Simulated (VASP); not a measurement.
# HC64 (a cell with a defect) in VASP: single point with PBEsol

Aim: the single point of HC64 (a cell with a defect) with PBEsol.

Program: VASP 6.6.1. These are calculated values, not measurements. Logs are shortened: lines on timing, memory, paths and dates and some standing lists are left out, and cuts for length are marked.

## (1) The cell of the first run

The cell holds a defect, 65 atoms: a = 7.108 Å, b = 7.108 Å, c = 7.108 Å, α = 90.00°, β = 90.00°, γ = 90.00°.

## (2) Single point, PBEsol

INCAR reads:

```
SYSTEM = HC64
PREC = Accurate ; ENCUT = 520
EDIFF = 1E-6 ; ISMEAR = -1
SIGMA = 0.05 ; LREAL = Auto
LASPH = .True. ; NELM = 120
ALGO = Normal ; ISIF = 2
LWAVE = .False. ; LCHARG = .False.
GGA = PS ; NELECT = 258.0
NBANDS = 166 ; GGA_COMPAT = .False.
```

KPOINTS reads:

```
regular mesh
0
Gamma
  1 1 1
  0 0 0
```

POSCAR reads:

```
HC64
1.0
    7.1076060000      0.0000000000      0.0000000000
    0.0000000000      7.1076060000      0.0000000000
    0.0000000000      0.0000000000      7.1076060000
C H
64 1
Direct
    0.9995800000      0.9991600000      0.9994600000
    0.9977100000      0.0002300000      0.4993100000
    0.0012700000      0.4985900000      0.9982300000
    0.9985800000      0.4991700000      0.4994800000
    0.4997300000      0.9975900000      0.9989900000
    0.4991600000      0.9999400000      0.4997000000
    0.5001400000      0.4986200000      0.9992700000
    0.4777000000      0.5158000000      0.5328800000
    0.1253200000      0.1238300000      0.1249900000
    0.1235200000      0.1254700000      0.6246500000
    0.1259600000      0.6236100000      0.1261700000
    0.1223200000      0.6250300000      0.6266100000
    0.6249500000      0.1196500000      0.1210400000
    0.6231200000      0.1274700000      0.6231400000
    0.6280700000      0.6242600000      0.1223800000
    0.6198900000      0.6270300000      0.6308200000
    0.2480200000      0.2492700000      0.9991100000
    0.2493500000      0.2500700000      0.5007700000
    0.2496500000      0.7486600000      0.0015200000
    0.2458600000      0.7523800000      0.5020800000
    0.7508300000      0.2478600000      0.9969700000
    0.7473100000      0.2515800000      0.4979300000
    0.7500300000      0.7509000000      0.9971100000
    0.7476500000      0.7474800000      0.4990600000
    0.3748200000      0.3721500000      0.1237700000
    0.3699800000      0.3773000000      0.6321300000
    0.3754900000      0.8727000000      0.1264300000
    0.3740500000      0.8766100000      0.6262900000
    0.8810700000      0.3734000000      0.1197600000
    0.8718800000      0.3758200000      0.6232200000
    0.8752300000      0.8739800000      0.1245600000
    0.8730100000      0.8743000000      0.6240100000
    0.2499200000      0.9987000000      0.2504900000
    0.2486400000      0.0002800000      0.7502400000
    0.2509100000      0.4977900000      0.2528100000
    0.2440900000      0.4986500000      0.7546300000
    0.7494900000      0.9981100000      0.2490300000
    0.7481300000      0.0004100000      0.7482400000
    0.7612000000      0.4960700000      0.2374800000
    0.7477300000      0.4998700000      0.7501500000
    0.3764300000      0.1248100000      0.3740800000
    0.3741300000      0.1244600000      0.8753400000
    0.3705000000      0.6270700000      0.3844800000
    0.3737800000      0.6248800000      0.8770500000
    0.8734400000      0.1256300000      0.3742200000
    0.8747200000      0.1243300000      0.8728400000
    0.8749200000      0.6225900000      0.3729000000
    0.8745600000      0.6247400000      0.8745000000
    0.0006000000      0.2487800000      0.2490300000
    0.9979700000      0.2504900000      0.7485200000
    0.9997000000      0.7488600000      0.2500400000
    0.9980300000      0.7494500000      0.7497300000
    0.5012700000      0.2403300000      0.2408800000
    0.4979500000      0.2501800000      0.7504100000
    0.5012400000      0.7465700000      0.2524800000
    0.4999400000      0.7535400000      0.7533200000
    0.1246400000      0.3739000000      0.3760800000
    0.1219700000      0.3752200000      0.8759900000
    0.1230800000      0.8758400000      0.3759400000
    0.1244700000      0.8742200000      0.8754700000
    0.6272900000      0.3743000000      0.3460000000
    0.6247800000      0.3743200000      0.8740900000
    0.6250800000      0.8737700000      0.3754000000
    0.6243300000      0.8765300000      0.8751000000
    0.5303200000      0.4833100000      0.3046000000
```

Potentials or basis: VASP PAW PBE potentials, release 64 (C, H).

On the command line:

```console
> cat potpaw_PBE.64/C/POTCAR potpaw_PBE.64/H/POTCAR > POTCAR
> mpirun -np 1 vasp_gam > vasp.out
```

OUTCAR:

```text
SYSTEM = HC64
   PREC = Accurate
   ENCUT = 520
   EDIFF = 1E-6
   ISMEAR = -1
   LREAL = Auto
   LASPH = .True.
   NELM = 120
   ISIF = 2
   GGA = PS
   NELECT = 258.0

 ion  position               nearest neighbor table
   1  1.000  0.999  0.999-  60 1.53  31 1.54   9 1.54  46 1.55
   2  0.998  0.000  0.499-  59 1.53  45 1.54  32 1.54  10 1.54
   3  0.001  0.499  0.998-  58 1.50  29 1.51  48 1.55  11 1.55
   4  0.999  0.499  0.499-  47 1.53  30 1.53  57 1.54  12 1.55
   5  0.500  0.998  0.999-  13 1.52  64 1.52  42 1.54  27 1.55
   6  0.499  1.000  0.500-  41 1.53  14 1.54  28 1.54  63 1.54
[... 52 lines left out ...]
  59  0.123  0.876  0.376-  20 1.53   2 1.53  33 1.54  51 1.54
  60  0.124  0.874  0.875-   1 1.53  34 1.54  19 1.55  52 1.55
  61  0.627  0.374  0.346-  65 1.08  39 1.50  53 1.51  22 1.63   8 1.98
  62  0.625  0.374  0.874-  40 1.53   7 1.54  54 1.54  21 1.54
  63  0.625  0.874  0.375-  24 1.53  55 1.53  37 1.54   6 1.54
  64  0.624  0.877  0.875-  56 1.51   5 1.52  23 1.53  38 1.54
  65  0.530  0.483  0.305-  61 1.08

  LATTYP: Found a simple cubic cell.
 ALAT       =     7.1076060000

  Lattice vectors:

 A1 = (   7.1076060000,   0.0000000000,   0.0000000000)
 A2 = (   0.0000000000,   7.1076060000,   0.0000000000)
 A3 = (   0.0000000000,   0.0000000000,   7.1076060000)

Analysis of symmetry for initial positions (statically):
=====================================================================
 Subroutine PRICEL returns:
 Original cell was already a primitive cell.

 Routine SETGRP: Setting up the symmetry group for a
 simple cubic supercell.

 Subroutine GETGRP returns: Found  1 space group operations
 (whereof  1 operations were pure point group operations)
 out of a pool of 48 trial point group operations.

The static configuration has the point symmetry C_1 .

Analysis of symmetry for dynamics (positions and initial velocities):
=====================================================================
 Subroutine PRICEL returns:
 Original cell was already a primitive cell.

 Routine SETGRP: Setting up the symmetry group for a
 simple cubic supercell.

 Subroutine GETGRP returns: Found  1 space group operations
 (whereof  1 operations were pure point group operations)
 out of a pool of 48 trial point group operations.

The dynamic configuration has the point symmetry C_1 .

 Subroutine INISYM returns: Found  1 space group operations
 (whereof  1 operations are pure point group operations),
 and found     1 'primitive' translations

----------------------------------------------------------------------------------------

                                     Primitive cell

  volume of cell :     359.0625

  direct lattice vectors                    reciprocal lattice vectors
     7.107606000  0.000000000  0.000000000     0.140694349  0.000000000  0.000000000
     0.000000000  7.107606000  0.000000000     0.000000000  0.140694349  0.000000000
     0.000000000  0.000000000  7.107606000     0.000000000  0.000000000  0.140694349

  length of vectors
     7.107606000  7.107606000  7.107606000     0.140694349  0.140694349  0.140694349

  position of ions in fractional coordinates (direct lattice)
     0.999580000  0.999160000  0.999460000
     0.997710000  0.000230000  0.499310000
     0.001270000  0.498590000  0.998230000
     0.998580000  0.499170000  0.499480000
     0.499730000  0.997590000  0.998990000
     0.499160000  0.999940000  0.499700000
[... 57 lines left out ...]
     0.624330000  0.876530000  0.875100000
     0.530320000  0.483310000  0.304600000

  ion indices of the primitive-cell ions
   primitive index   ion index
                 1           1
                 2           2
                 3           3
                 4           4
                 5           5
                 6           6
[... 57 lines left out ...]
                64          64
                65          65

----------------------------------------------------------------------------------------

 KPOINTS: regular mesh

Automatic generation of k-mesh.
 Grid dimensions read from file:
 generate k-points for:    1    1    1

 Generating k-lattice:

  Cartesian coordinates                     Fractional coordinates (reciprocal lattice)
     0.140694349  0.000000000  0.000000000     1.000000000  0.000000000  0.000000000
     0.000000000  0.140694349  0.000000000     0.000000000  1.000000000  0.000000000
     0.000000000  0.000000000  0.140694349     0.000000000  0.000000000  1.000000000

  Length of vectors
     0.140694349  0.140694349  0.140694349

  Shift w.r.t. Gamma in fractional coordinates (k-lattice)
     0.000000000  0.000000000  0.000000000

 Subroutine IBZKPT returns following result:
 ===========================================

 Found      1 irreducible k-points:

 Following reciprocal coordinates:
            Coordinates               Weight
  0.000000  0.000000  0.000000      1.000000
   k-points           NKPTS =      1   k-points in BZ     NKDIM =      1   number of bands    NBANDS=    166
   number of dos      NEDOS =    301   number of ions     NIONS =     65
   total plane-waves  NPLWV = 157464
   dimension x,y,z NGX =    54 NGY =   54 NGZ =   54
   dimension x,y,z NGXF=   108 NGYF=  108 NGZF=  108
   ions per type =              64   1
   NGX,Y,Z   is equivalent  to a cutoff of  12.63, 12.63, 12.63 a.u.
   NGXF,Y,Z  is equivalent  to a cutoff of  25.26, 25.26, 25.26 a.u.
 SYSTEM =  HC64
   PREC   = accura    normal or accurate (medium, high low for compatibility)
   ISTART =      0    job   : 0-new  1-cont  2-samecut
   ICHARG =      2    charge: 1-file 2-atom 10-const
   ISPIN  =      1    spin polarized calculation?
   LNONCOLLINEAR =      F non collinear calculations
   LSORBIT =      F    spin-orbit coupling
   LASPH  =      T    aspherical Exc in radial PAW
   ENCUT  =  520.0 eV  38.22 Ry    6.18 a.u.  13.22 13.22 13.22*2*pi/ulx,y,z
   NELM   =    120;   NELMIN=  2; NELMDL= -5     # of ELM steps
   EDIFF  = 0.1E-05   stopping-criterion for ELM
   LREAL  =      T    real-space projection
   EDIFFG = 0.1E-04   stopping-criterion for IOM
   NSW    =      0    number of steps for IOM
   IBRION =     -1    ionic relax: 0-MD 1-quasi-New 2-CG
   NFREE  =      0    steps in history (QN), initial steepest desc. (CG)
   ISIF   =      2    stress and relaxation
   ISYM   =      2    0-nonsym 1-usesym 2-fastsym
   POTIM  = 0.5000    time-step for ionic-motion
   TEBEG  =    0.0;   TEEND  =   0.0 temperature during run
   PSTRESS=    0.0 pullay stress
   NELECT =     258.0000    total number of electrons
   NUPDOWN=      -1.0000    fix difference up-down
   EMIN   =  10.00;   EMAX   =-10.00  energy-range for DOS
   EFERMI =   0.00;   METHOD = LEGACY
   ISMEAR =    -1;   SIGMA  =   0.05  broadening in eV -4-tet -1-fermi 0-gaus
   EFERMI_NEDOS =   21; number of points for ismear=-14 and -15
   IALGO  =     38    algorithm
   IMIX   =      4    mixing-type and parameters
     AMIX     =   0.40;   BMIX     =  1.00
     AMIX_MAG =   1.60;   BMIX_MAG =  1.00
  volume/ion in A,a.u.               =       5.52        37.28
  Fermi-wavevector in a.u.,A,eV,Ry     =   1.466306  2.770917 29.253266  2.150054
  Thomas-Fermi vector in A             =   2.582060
   LORBIT       =      0    0 simple, 1 ext, 2 COOP (PROOUT), +10 PAW based schemes
   GGA     = PS    functional components
   LHFCALC =     F    Hartree Fock is set to
   AEXX    =    0.0000 exact exchange contribution
   IVDW    =     0    specifies the selected vdW correction
   LEPSILON=     F    determine dielectric tensor
   LRPA    =     F    only Hartree local field effects (RPA)
 non-spin polarized calculation
  energy-cutoff  :      520.00
  volume of cell :      359.06
 maximum number of plane-waves:      4886
 NGX is ok and might be reduce to    54

 number of electron     258.0000004 magnetization

 Free energy of the ion-electron system (eV)
  ---------------------------------------------------
  ext. energy  EPLUGINS =         0.00000000
  ---------------------------------------------------
  free energy    TOTEN  =      -594.14521580 eV

  energy without entropy =     -594.14520791  energy(sigma->0) =     -594.14521185

 E-fermi :  13.2535     XC(G=0): -13.5187

 val. band max:       12.6152340190   @ k =   0.0000   0.0000   0.0000
 cond. band min:      13.8925544105   @ k =   0.0000   0.0000   0.0000
 fundamental gap:      1.2773203915
 Fermi energy:        13.2535241942

 k-point     1 :       0.0000    0.0000    0.0000
  band No.  band energies     occupation
      1     -11.8429      2.00000
      2      -9.6603      2.00000
      3      -9.5806      2.00000
      4      -9.5445      2.00000
      5      -9.5349      2.00000
      6      -9.4987      2.00000
[... 133 lines left out ...]
    140      14.6573      0.00000
    141      15.3080      0.00000
 [bands above 141 left out]

------------------------ aborting loop because EDIFF is reached ----------------------------------------

  FORCE on cell =-STRESS in cart. coord.  units (eV):
  Direction    XX          YY          ZZ          XY          YZ          ZX
  --------------------------------------------------------------------------------------
  -------------------------------------------------------------------------------------
  Total       33.0447009     29.5070627     43.5833041     -0.1874530     10.7856237    -14.8121876
  in kB      147.4491836    131.6638428    194.4736199     -0.8364364     48.1266699    -66.0936523
  external PRESSURE =     157.8622154 kB  Pullay stress =       0.0000000 kB

 VOLUME and BASIS-vectors are now :
 -----------------------------------------------------------------------------
  energy-cutoff  :      520.00
  volume of cell :      359.06
      direct lattice vectors                 reciprocal lattice vectors
     7.107606000  0.000000000  0.000000000     0.140694349  0.000000000  0.000000000
     0.000000000  7.107606000  0.000000000     0.000000000  0.140694349  0.000000000
     0.000000000  0.000000000  7.107606000     0.000000000  0.000000000  0.140694349

 POSITION                                       TOTAL-FORCE (eV/Angst)
 -----------------------------------------------------------------------------------
      7.10462      7.10164      7.10377         0.061085      0.089586      0.083458
      7.09133      0.00163      3.54890         0.030786      0.114826      0.088969
      0.00903      3.54378      7.09503        -0.031146      0.078707      0.176137
      7.09751      3.54790      3.55011         0.015077      0.007678      0.084937
      3.55188      7.09048      7.10043         0.172006      0.088828      0.108704
      3.54783      7.10718      3.55167         0.239095      0.104266      0.022201
[... 57 lines left out ...]
      4.43749      6.23003      6.21987        -0.004561      0.120028     -0.004892
      3.76931      3.43518      2.16498        -0.212626     -0.250558      0.231710
 -----------------------------------------------------------------------------------
    total drift:                                0.039516      0.050182      0.028976

  FREE ENERGIE OF THE ION-ELECTRON SYSTEM (eV)
  ---------------------------------------------------
  free  energy   TOTEN  =      -594.1452157977 eV

  energy  without entropy=     -594.1452079051  energy(sigma->0) =     -594.14521185
```

It took 3.6 min on 1 thread of Intel Xeon 8481C, shared host; peak memory 0.36 GiB.

What came out:

| Item | Value |
| --- | --- |
| Free energy | -594.1452 eV |
| Largest force | 0.843 eV/Å |

Forces on the atoms (eV/Å):
```
C    0.061  0.090  0.083
C    0.031  0.115  0.089
C   -0.031  0.079  0.176
C    0.015  0.008  0.085
C    0.172  0.089  0.109
C    0.239  0.104  0.022
C    0.099  0.008  0.271
C    0.457  0.672 -0.224
C   -0.056 -0.092 -0.106
C   -0.040 -0.151 -0.110
C   -0.008 -0.036 -0.072
C   -0.065 -0.101 -0.087
C   -0.044 -0.120 -0.037
C   -0.137 -0.230  0.006
C   -0.174 -0.102 -0.080
C   -0.216 -0.265  0.019
C   -0.086  0.067 -0.069
C    0.023  0.016 -0.165
C    0.111  0.077  0.159
C    0.117  0.069  0.054
C    0.023  0.060  0.044
C   -0.059  0.308 -0.044
C    0.013  0.197  0.210
C    0.111  0.171  0.013
C    0.026  0.127  0.055
C   -0.163 -0.093  0.141
C   -0.129 -0.144 -0.099
C   -0.125 -0.114 -0.022
C   -0.082 -0.129 -0.084
C    0.001 -0.033  0.001
C   -0.103 -0.061 -0.156
C   -0.055 -0.046 -0.119
C    0.123  0.120  0.085
C    0.107  0.094  0.053
C    0.159  0.031 -0.027
C    0.281  0.046 -0.190
C   -0.018  0.065  0.060
C   -0.017  0.086  0.036
C    0.014  0.316  0.163
C    0.050 -0.022  0.104
C   -0.150 -0.172 -0.003
C   -0.061 -0.109 -0.072
C   -0.194  0.048 -0.032
C   -0.036 -0.006 -0.147
C   -0.068 -0.119 -0.138
C   -0.053 -0.147 -0.127
C   -0.023 -0.168 -0.081
C   -0.043 -0.132 -0.100
C    0.100  0.138  0.093
C    0.028  0.158  0.099
C    0.068  0.043  0.088
C    0.027  0.061  0.087
C    0.148  0.280 -0.208
C    0.274  0.145  0.205
C    0.037  0.068  0.009
C   -0.046 -0.131 -0.077
C   -0.171 -0.145 -0.047
C   -0.054 -0.284 -0.103
C   -0.128 -0.011 -0.116
C   -0.072 -0.041 -0.075
C    0.229 -0.659  0.444
C   -0.176 -0.064 -0.305
C   -0.043  0.103  0.033
C   -0.005  0.120 -0.005
H   -0.213 -0.251  0.232
```

Caveat: the k points lie up to 0.88 Å⁻¹ apart, too coarse for converged energies, forces and pressures; the cell carries a net charge on a neutralising background, which shifts energy and pressure; the cell is charged against a uniform background, so pressure and absolute levels hang on convention; the PAW data sets were made with another functional, which shifts forces and pressure a little.
